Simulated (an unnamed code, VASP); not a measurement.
**Two plane-wave programs on Ni**

File POSCAR:

```
Ni
1.0
    0.0000000000      1.7512621450      1.7512621450
    1.7512621450      0.0000000000      1.7512621450
    1.7512621450      1.7512621450      0.0000000000
Ni
1
Direct
    0.0000000000      0.0000000000      0.0000000000
```

The input INCAR.step1:

```
SYSTEM = Ni
PREC     = Accurate       ! precision mode
ENCUT    = 520            ! plane-wave cutoff, eV
EDIFF    = 1E-5           ! SCF threshold, eV
ISMEAR   = 0              ! smearing method
SIGMA    = 0.05           ! smearing width, eV
LREAL    = .FALSE.        ! projectors in reciprocal space
LASPH    = .TRUE.         ! aspherical terms in the spheres
NELM     = 150            ! most SCF steps
ALGO     = Normal         ! electronic algorithm
ISIF     = 2              ! what is computed and relaxed
LWAVE    = .TRUE.         ! write WAVECAR
LCHARG   = .FALSE.        ! write CHGCAR
ISPIN    = 2              ! spin polarisation
MAGMOM   = 1.04           ! initial moments
LORBIT   = 11             ! projections on sites
LMAXMIX  = 4              ! l up to which the mixer works
GGA      = PE             ! functional
NBANDS   = 15             ! bands
KPAR     = 4
```

File INCAR.step2:

```
SYSTEM = Ni
PREC     = Accurate       ! precision mode
ENCUT    = 520            ! plane-wave cutoff, eV
EDIFF    = 1E-6           ! SCF threshold, eV
ISMEAR   = 0              ! smearing method
SIGMA    = 0.05           ! smearing width, eV
LREAL    = .FALSE.        ! projectors in reciprocal space
LASPH    = .TRUE.         ! aspherical terms in the spheres
NELM     = 150            ! most SCF steps
ALGO     = Normal         ! electronic algorithm
ISIF     = 2              ! what is computed and relaxed
LWAVE    = .FALSE.        ! write WAVECAR
LCHARG   = .FALSE.        ! write CHGCAR
ISPIN    = 2              ! spin polarisation
MAGMOM   = 1.04           ! initial moments
LORBIT   = 11             ! projections on sites
LMAXMIX  = 4              ! l up to which the mixer works
GGA      = PE             ! functional
LHFCALC  = .TRUE.         ! exact exchange
HFSCREEN = 0.2079         ! screening, 1/A
PRECFOCK = Normal       
ISTART   = 1            
NBANDS   = 15             ! bands
KPAR     = 4
```

The input KPOINTS:

```
regular mesh
0
G
  10 10 10
  0 0 0
```

Input for the unnamed code:

```yaml
crystal:
  lattice:
    - [0.0, 1.751262145, 1.751262145]
    - [1.751262145, 0.0, 1.751262145]
    - [1.751262145, 1.751262145, 0.0]
  atoms:
    - { symbol: Ni, position: [0.0, 0.0, 0.0], spin: 1.04 }
basis:
  ecutwfc: 420
  ecutrho_ratio: 4
kpoints:
  mp_grid: { grid: [10, 10, 10] }
  band_path:
    path:
      - [[0.0, 0.0, 0.0], [0.5, 0.0, 0.5], [0.625, 0.25, 0.625]]
      - [[0.375, 0.375, 0.75], [0.0, 0.0, 0.0], [0.5, 0.5, 0.5], [0.5, 0.25, 0.75], [0.5, 0.0, 0.5]]
    npoints: 4
hamiltonian:
  xc: hse06
scf:
  occupations: { method: gaussian, width: 0.05 }
  n_extra_bands: 8
output:
  forces: true
  stress: true
  eigenvalues: true
  populations: true
  dos: { projected: true, de: 0.02 }
  bader: false
magnetization:
  spin_polarized: true
checkpoint:
  read: start.run
  write: ck
  compress: false
  write_wavefunctions: false
  write_every: 100000
```

Alike in both runs: task single point; functional HSE06; k mesh 10 × 10 × 10; occupations gaussian, width 0.05 eV; collinear spin.

```csv
,VASP,unnamed code
version,VASP 6.6.1,unnamed code
potentials or method,"VASP PAW PBE potentials, release 64 (Ni)","scalar-relativistic, plane waves, PAW"
plane-wave cutoff (eV),520,420
valence electrons in the cell,10,18
```

|  | VASP | unnamed code | unnamed code less VASP |
| --- | --- | --- | --- |
| gap on the k mesh at the Fermi level (eV) | none | none | - |
| pressure (GPa) | 0.0 | 0.0 | +0.06 |
| net moment per atom (μB) | 0.78 | 0.83 | +0.048 |
| size of the moment on the site where the two differ most (μB) | 0.81 | 0.95 | +0.137 |

Site moments also hang on the region over which each program counts them. A gap of «none» marks a metal or a gap that the smearing closes. VASP's potentials hold 10 valence electrons a cell and the unnamed code's 18, so a difference there can come from the potentials and not from the codes. The unnamed code's warnings: filled band counts differ across k points, stability check not made, stress exchange threshold loose, stress scf threshold loose.
